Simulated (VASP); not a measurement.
Set up this calculation in VASP 6.6.1, as the native input.

| Property | Result |
| --- | --- |
| Task | single point |
| Functional | PBE |
| Dispersion | D3(BJ) |
| Potentials or basis | VASP PAW PBE potentials, release 64 (Mo_sv) |
| Cutoff | 500 eV |
| k mesh | 12 × 12 × 12, shifted |
| Occupations | methfessel-paxton, width 0.02 eV |
| Spin | no spin polarisation |
| Dipole correction | no |
| Further INCAR settings | ALGO = Normal; EDIFF = 1e-06; NBANDS = 13 |

The structure of Mo lies in POSCAR:

```
Mo
1.0
   -1.5734150000      1.5734150000      1.5734150000
    1.5734150000     -1.5734150000      1.5734150000
    1.5734150000      1.5734150000     -1.5734150000
Mo
1
Direct
    0.0000000000      0.0000000000      0.0000000000
```

These files were run (other wordings do the same):

INCAR

```
ALGO = Normal
EDIFF = 1E-6
ENCUT = 500
GGA = PE
GGA_COMPAT = F
ISIF = 2
ISMEAR = 1
IVDW = 12
LASPH = T
LCHARG = F
LREAL = F
LWAVE = F
NBANDS = 13
NELM = 120
PREC = Accurate
SIGMA = 0.02
```

KPOINTS

```
Automatic mesh
0
Gamma
  12 12 12
  0.5 0.5 0.5
```

Potentials or basis: VASP PAW PBE potentials, release 64 (Mo_sv).

Launch:

```bash
$ cat potpaw_PBE.64/Mo_sv/POTCAR > POTCAR
$ mpirun -np 1 vasp_std > vasp.out
```

It gave:

```
Pressure                   : -3.0 GPa
Band gap on the k mesh     : zero (bands 7 and 8 overlap by 4.86 eV)
Dispersion energy per atom : -0.716 eV
```

Caveat: three body term missing; the cell stands under tension.

Wall time 8 s on 1 thread of Intel Xeon 8481C, with other jobs on the host, peak memory 0.14 GiB.
